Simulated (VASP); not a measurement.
# SnO2 (P4_2/mnm) in VASP: relaxation of cell and atoms with r2SCAN

Aim: the relaxation of cell and atoms of SnO2 with r2SCAN.

All numbers are computed with VASP 6.6.1; they aren't measurements. Logs are shortened: lines on timing, memory, paths and dates and some standing lists are left out, and cuts for length are marked.

### 1 The cell of the first run

Symmetry: P4_2/mnm, No. 136, tetragonal system. Conventional cell: a = 4.760 Å, b = 4.760 Å, c = 3.201 Å, α = 90.00°, β = 90.00°, γ = 90.00°. Sn (site symmetry mmm) has 6 O at 2.06 to 2.07 Å within 2.7 Å. Within 2.7 Å of O (site symmetry m2m) lie 3 Sn at 2.06 to 2.07 Å and 1 O at 2.61 Å.

### 2 Relaxation of cell and atoms, r2SCAN

File POSCAR:

```
SnO2
1.0
    4.7597864925      0.0000000000      0.0000000000
    0.0000000000      4.7597864925      0.0000000000
    0.0000000000      0.0000000000      3.2007107769
Sn O
2 4
Direct
    0.5000000000      0.5000000000      0.0000000000
    0.0000000000      0.0000000000      0.5000000000
    0.6940824076      0.6940824076      0.5000000000
    0.8059175924      0.1940824076      0.0000000000
    0.1940824076      0.8059175924      0.0000000000
    0.3059175924      0.3059175924      0.5000000000
```

File INCAR.step1:

```
PREC = Accurate ; ENCUT = 600
ISMEAR = 0 ; SIGMA = 0.02
LREAL = F ; LASPH = T
NELM = 100 ; GGA = PE
ALGO = Normal ; EDIFF = 1E-4
LWAVE = T ; LCHARG = F
```

File INCAR.step2:

```
PREC = Accurate ; ENCUT = 600
EDIFF = 1E-6 ; ISMEAR = 0
SIGMA = 0.02 ; LREAL = F
LASPH = T ; NELM = 100
ALGO = Normal ; ISIF = 3
LWAVE = F ; LCHARG = F
METAGGA = R2SCAN ; LMIXTAU = T
IBRION = 2 ; NSW = 80
EDIFFG = -0.01 ; ISTART = 1
```

File KPOINTS:

```
Automatic mesh
0
Gamma
  6 6 8
```

Potentials or basis: VASP PAW PBE potentials, release 64 (Sn_d, O).

Started as:

```
> cat potpaw_PBE.64/Sn_d/POTCAR potpaw_PBE.64/O/POTCAR > POTCAR
> cp INCAR.step1 INCAR
> mpirun -np 1 vasp_std > vasp.out
> cp INCAR.step2 INCAR
> mpirun -np 1 vasp_std > vasp.out
```

OUTCAR:

```text
PREC = Accurate
   ENCUT = 600
   EDIFF = 1E-6
   ISMEAR = 0
   LREAL = F
   LASPH = T
   NELM = 100
   ISIF = 3
   METAGGA = R2SCAN
   IBRION = 2
   NSW = 80
   EDIFFG = -0.01
   ISTART = 1

 ion  position               nearest neighbor table
   1  0.500  0.500  0.000-   4 2.06   5 2.06   3 2.07   6 2.07   3 2.07   6 2.07   2 3.73   2 3.73
                             2 3.73   2 3.73   2 3.73   2 3.73   2 3.73   2 3.73
   2  0.000  0.000  0.500-   3 2.06   6 2.06   5 2.07   4 2.07   4 2.07   5 2.07   1 3.73   1 3.73
                             1 3.73   1 3.73   1 3.73   1 3.73   1 3.73   1 3.73
   3  0.694  0.694  0.500-   2 2.06   1 2.07   1 2.07
   4  0.806  0.194  0.000-   1 2.06   2 2.07   2 2.07
   5  0.194  0.806  0.000-   1 2.06   2 2.07   2 2.07
   6  0.306  0.306  0.500-   2 2.06   1 2.07   1 2.07

  LATTYP: Found a simple tetragonal cell.
 ALAT       =     4.7597864925
 C/A-ratio  =     0.6724483928

  Lattice vectors:

 A1 = (   4.7597864925,   0.0000000000,   0.0000000000)
 A2 = (   0.0000000000,   4.7597864925,   0.0000000000)
 A3 = (   0.0000000000,   0.0000000000,   3.2007107769)

Analysis of symmetry for initial positions (statically):
=====================================================================
 Subroutine PRICEL returns:
 Original cell was already a primitive cell.

 Routine SETGRP: Setting up the symmetry group for a
 simple tetragonal supercell.

 Subroutine GETGRP returns: Found 16 space group operations
 (whereof  8 operations were pure point group operations)
 out of a pool of 16 trial point group operations.

The static configuration has the point symmetry D_2h.
 The point group associated with its full space group is D_4h.

Analysis of symmetry for dynamics (positions and initial velocities):
=====================================================================
 Subroutine PRICEL returns:
 Original cell was already a primitive cell.

 Routine SETGRP: Setting up the symmetry group for a
 simple tetragonal supercell.

 Subroutine GETGRP returns: Found 16 space group operations
 (whereof  8 operations were pure point group operations)
 out of a pool of 16 trial point group operations.

The dynamic configuration has the point symmetry D_2h.
 The point group associated with its full space group is D_4h.

 Subroutine INISYM returns: Found 16 space group operations
 (whereof  8 operations are pure point group operations),
 and found     1 'primitive' translations

----------------------------------------------------------------------------------------

                                     Primitive cell

  volume of cell :      72.5139

  direct lattice vectors                    reciprocal lattice vectors
     4.759786492  0.000000000  0.000000000     0.210093457  0.000000000  0.000000000
     0.000000000  4.759786492  0.000000000     0.000000000  0.210093457  0.000000000
     0.000000000  0.000000000  3.200710777     0.000000000  0.000000000  0.312430604

  length of vectors
     4.759786492  4.759786492  3.200710777     0.210093457  0.210093457  0.312430604

  position of ions in fractional coordinates (direct lattice)
     0.500000000  0.500000000  0.000000000
     0.000000000  0.000000000  0.500000000
     0.694082408  0.694082408  0.500000000
     0.805917592  0.194082408  0.000000000
     0.194082408  0.805917592  0.000000000
     0.305917592  0.305917592  0.500000000

  ion indices of the primitive-cell ions
   primitive index   ion index
                 1           1
                 2           2
                 3           3
                 4           4
                 5           5
                 6           6

----------------------------------------------------------------------------------------

 KPOINTS: Automatic mesh

Automatic generation of k-mesh.
 Grid dimensions read from file:
 generate k-points for:    6    6    8

 Generating k-lattice:

  Cartesian coordinates                     Fractional coordinates (reciprocal lattice)
     0.035015576  0.000000000  0.000000000     0.166666667  0.000000000  0.000000000
     0.000000000  0.035015576  0.000000000     0.000000000  0.166666667  0.000000000
     0.000000000  0.000000000  0.039053825     0.000000000  0.000000000  0.125000000

  Length of vectors
     0.035015576  0.035015576  0.039053825

  Shift w.r.t. Gamma in fractional coordinates (k-lattice)
     0.000000000  0.000000000  0.000000000

 Subroutine IBZKPT returns following result:
 ===========================================

 Found     50 irreducible k-points:

 Following reciprocal coordinates:
            Coordinates               Weight
  0.000000  0.000000  0.000000      1.000000
  0.166667  0.000000  0.000000      4.000000
  0.333333  0.000000  0.000000      4.000000
  0.500000  0.000000  0.000000      2.000000
  0.166667  0.166667  0.000000      4.000000
  0.333333  0.166667  0.000000      8.000000
[... 16 lines left out ...]
  0.333333  0.000000  0.250000      8.000000
  0.500000  0.000000  0.250000      4.000000
 [... further k-points ...]
   k-points           NKPTS =     50   k-points in BZ     NKDIM =     50   number of bands    NBANDS=     31
   number of dos      NEDOS =    301   number of ions     NIONS =      6
   total plane-waves  NPLWV =  44800
   dimension x,y,z NGX =    40 NGY =   40 NGZ =   28
   dimension x,y,z NGXF=    80 NGYF=   80 NGZF=   56
   ions per type =               2   4
   NGX,Y,Z   is equivalent  to a cutoff of  13.97, 13.97, 14.54 a.u.
   NGXF,Y,Z  is equivalent  to a cutoff of  27.94, 27.94, 29.09 a.u.
 SYSTEM =  unknown system
   PREC   = accura    normal or accurate (medium, high low for compatibility)
   ISTART =      1    job   : 0-new  1-cont  2-samecut
   ICHARG =      0    charge: 1-file 2-atom 10-const
   ISPIN  =      1    spin polarized calculation?
   LNONCOLLINEAR =      F non collinear calculations
   LSORBIT =      F    spin-orbit coupling
   LASPH  =      T    aspherical Exc in radial PAW
   ENCUT  =  600.0 eV  44.10 Ry    6.64 a.u.   9.51  9.51  6.39*2*pi/ulx,y,z
   NELM   =    100;   NELMIN=  2; NELMDL=  0     # of ELM steps
   EDIFF  = 0.1E-05   stopping-criterion for ELM
   LREAL  =      F    real-space projection
   EDIFFG = -.1E-01   stopping-criterion for IOM
   NSW    =     80    number of steps for IOM
   IBRION =      2    ionic relax: 0-MD 1-quasi-New 2-CG
   NFREE  =      1    steps in history (QN), initial steepest desc. (CG)
   ISIF   =      3    stress and relaxation
   ISYM   =      2    0-nonsym 1-usesym 2-fastsym
   POTIM  = 0.5000    time-step for ionic-motion
   TEBEG  =    0.0;   TEEND  =   0.0 temperature during run
   PSTRESS=    0.0 pullay stress
   NELECT =      52.0000    total number of electrons
   NUPDOWN=      -1.0000    fix difference up-down
   EMIN   =  10.00;   EMAX   =-10.00  energy-range for DOS
   EFERMI =   0.00;   METHOD = LEGACY
   ISMEAR =     0;   SIGMA  =   0.02  broadening in eV -4-tet -1-fermi 0-gaus
   EFERMI_NEDOS =   21; number of points for ismear=-14 and -15
   IALGO  =     38    algorithm
   IMIX   =      4    mixing-type and parameters
     AMIX     =   0.40;   BMIX     =  1.00
     AMIX_MAG =   1.60;   BMIX_MAG =  1.00
  volume/ion in A,a.u.               =      12.09        81.56
  Fermi-wavevector in a.u.,A,eV,Ry     =   1.465330  2.769072 29.214327  2.147192
  Thomas-Fermi vector in A             =   2.581200
   LORBIT       =      0    0 simple, 1 ext, 2 COOP (PROOUT), +10 PAW based schemes
   METAGGA = R2SCAN    functional components
   LHFCALC =     F    Hartree Fock is set to
   AEXX    =    0.0000 exact exchange contribution
   IVDW    =     0    specifies the selected vdW correction
   LEPSILON=     F    determine dielectric tensor
   LRPA    =     F    only Hartree local field effects (RPA)
 conjugate gradient relaxation of ions
 non-spin polarized calculation
 Gauss-broadening in eV      SIGMA  =   0.02
  energy-cutoff  :      600.00
  volume of cell :       72.51
 maximum number of plane-waves:      2453
 NGX is ok and might be reduce to    40
   NGX = 19   NGY = 19   NGZ = 13

--------------------------------------- Ionic step        1  -------------------------------------------

 number of electron      52.0000006 magnetization

 Free energy of the ion-electron system (eV)
  ---------------------------------------------------
  ext. energy  EPLUGINS =         0.00000000
  ---------------------------------------------------
  free energy    TOTEN  =       -84.64444091 eV

  energy without entropy =      -84.64444091  energy(sigma->0) =      -84.64444091

------------------------ aborting loop because EDIFF is reached ----------------------------------------

  FORCE on cell =-STRESS in cart. coord.  units (eV):
  Direction    XX          YY          ZZ          XY          YZ          ZX
  --------------------------------------------------------------------------------------
  -------------------------------------------------------------------------------------
  Total        0.3425540      0.3425540      0.5778642      0.0000000      0.0000000      0.0000000
  in kB        7.5686476      7.5686476     12.7677675      0.0000000      0.0000000      0.0000000
  external PRESSURE =       9.3016876 kB  Pullay stress =       0.0000000 kB

 VOLUME and BASIS-vectors are now :
 -----------------------------------------------------------------------------
  energy-cutoff  :      600.00
  volume of cell :       72.51
      direct lattice vectors                 reciprocal lattice vectors
     4.759786492  0.000000000  0.000000000     0.210093457  0.000000000  0.000000000
     0.000000000  4.759786492  0.000000000     0.000000000  0.210093457  0.000000000
     0.000000000  0.000000000  3.200710777     0.000000000  0.000000000  0.312430604
[... 41 lines left out ...]
 POSITION                                       TOTAL-FORCE (eV/Angst)
 -----------------------------------------------------------------------------------
      2.38645      2.38645      3.21558         0.000000      0.000000      0.000000
      0.00000      0.00000      1.60779         0.000000      0.000000      0.000000
      3.31379      3.31379      1.60779        -0.031996     -0.031996     -0.000000
      3.84556      0.92734      3.21558         0.031996     -0.031996      0.000000
      0.92734      3.84556      3.21558        -0.031996      0.031996      0.000000
      1.45911      1.45911      1.60779         0.031996      0.031996      0.000000
 -----------------------------------------------------------------------------------
    total drift:                               -0.000000      0.000000      0.000000

  FREE ENERGIE OF THE ION-ELECTRON SYSTEM (eV)
  ---------------------------------------------------
  free  energy   TOTEN  =       -84.6434095222 eV

  energy  without entropy=      -84.6434095222  energy(sigma->0) =      -84.64340952

--------------------------------------- Ionic step        3  -------------------------------------------

 number of electron      52.0000007 magnetization

 Free energy of the ion-electron system (eV)
  ---------------------------------------------------
  ext. energy  EPLUGINS =         0.00000000
  ---------------------------------------------------
  free energy    TOTEN  =       -84.64543040 eV

  energy without entropy =      -84.64543040  energy(sigma->0) =      -84.64543040

 E-fermi :   5.6507     XC(G=0): -11.9455

 val. band max:        5.5084587854   @ k =   0.0000   0.0000   0.0000
 cond. band min:       7.2500724611   @ k =   0.0000   0.0000   0.0000
 fundamental gap:      1.7416136757
 Fermi energy:         5.6507313340

 k-point     1 :       0.0000    0.0000    0.0000
  band No.  band energies     occupation
      1     -16.2204      2.00000
      2     -15.3125      2.00000
      3     -15.0259      2.00000
      4     -15.0259      2.00000
      5     -15.0049      2.00000
      6     -14.9662      2.00000
[... 805 lines left out ...]
     30      15.0059      0.00000
     31      15.8463      0.00000

 [... further k-points ...]
[... 5 lines left out ...]
  --------------------------------------------------------------------------------------
  -------------------------------------------------------------------------------------
  Total       -0.0227711     -0.0227711      0.0001768      0.0000000      0.0000000      0.0000000
  in kB       -0.5010091     -0.5010091      0.0038899      0.0000000      0.0000000      0.0000000
  external PRESSURE =      -0.3327094 kB  Pullay stress =       0.0000000 kB

 VOLUME and BASIS-vectors are now :
 -----------------------------------------------------------------------------
  energy-cutoff  :      600.00
  volume of cell :       72.82
      direct lattice vectors                 reciprocal lattice vectors
     4.765225308  0.000000000  0.000000000     0.209853666  0.000000000  0.000000000
     0.000000000  4.765225308  0.000000000     0.000000000  0.209853666  0.000000000
     0.000000000  0.000000000  3.206880419     0.000000000  0.000000000  0.311829526

 POSITION                                       TOTAL-FORCE (eV/Angst)
 -----------------------------------------------------------------------------------
      2.38261      2.38261      0.00000         0.000000      0.000000      0.000000
      0.00000      0.00000      1.60344         0.000000      0.000000      0.000000
      3.30788      3.30788      1.60344        -0.001645     -0.001645      0.000000
      3.83996      0.92526      0.00000         0.001645     -0.001645      0.000000
      0.92526      3.83996      0.00000        -0.001645      0.001645      0.000000
      1.45735      1.45735      1.60344         0.001645      0.001645      0.000000
 -----------------------------------------------------------------------------------
    total drift:                                0.000000      0.000000     -0.000000

  FREE ENERGIE OF THE ION-ELECTRON SYSTEM (eV)
  ---------------------------------------------------
  free  energy   TOTEN  =       -84.6454304029 eV

  energy  without entropy=      -84.6454304029  energy(sigma->0) =      -84.64543040

 reached required accuracy - stopping structural energy minimisation
```

Run time: 31 min. Hardware: 1 thread of Oxide Virtual Turin-like, shared host; peak memory 0.27 GiB.

Results:

```yaml
Free_energy: -84.6454 eV
Relaxed_volume: 12.14 Å³/atom
Relaxed_cell: a = 4.765 Å, b = 4.765 Å, c = 3.207 Å, α = 90.00°, β = 90.00°, γ = 90.00°
Space_group_after_relaxing_to_0.1_Å: P4_2/mnm (No. 136)
Energy_gained_by_relaxing: 0.2 meV/atom
Ionic_steps: 3
Pressure_after_relaxing: 0.0 GPa
Band_gap_on_the_k_mesh: 1.74 eV
```

Forces in eV/Å, atoms in the order of the input:
```
Sn   0.000  0.000  0.000
Sn   0.000  0.000  0.000
O   -0.002 -0.002  0.000
O    0.002 -0.002  0.000
O   -0.002  0.002  0.000
O    0.002  0.002  0.000
```

The path:
```
step  energy change (eV)  largest force (eV/Å)  pressure (GPa)  volume (Å³)
   1              0.0000                0.0294            0.93        72.51
   2              0.0010                0.0452           -1.37        73.25
   3             -0.0010                0.0023           -0.03        72.82
```

Final structure:
```yaml
crystal:
  lattice:
    - [4.76523, 0.00000, 0.00000]
    - [0.00000, 4.76523, 0.00000]
    - [0.00000, 0.00000, 3.20688]
  atoms:
    - { symbol: Sn, position: [0.50000, 0.50000, 0.00000] }
    - { symbol: Sn, position: [0.00000, 0.00000, 0.50000] }
    - { symbol: O, position: [0.69417, 0.69417, 0.50000] }
    - { symbol: O, position: [0.80583, 0.19417, 0.00000] }
    - { symbol: O, position: [0.19417, 0.80583, 0.00000] }
    - { symbol: O, position: [0.30583, 0.30583, 0.50000] }
```

Caveat: the PAW data sets were made with another functional, which shifts forces and pressure a little; spin-orbit coupling is left out, which moves the levels of the heavy elements.
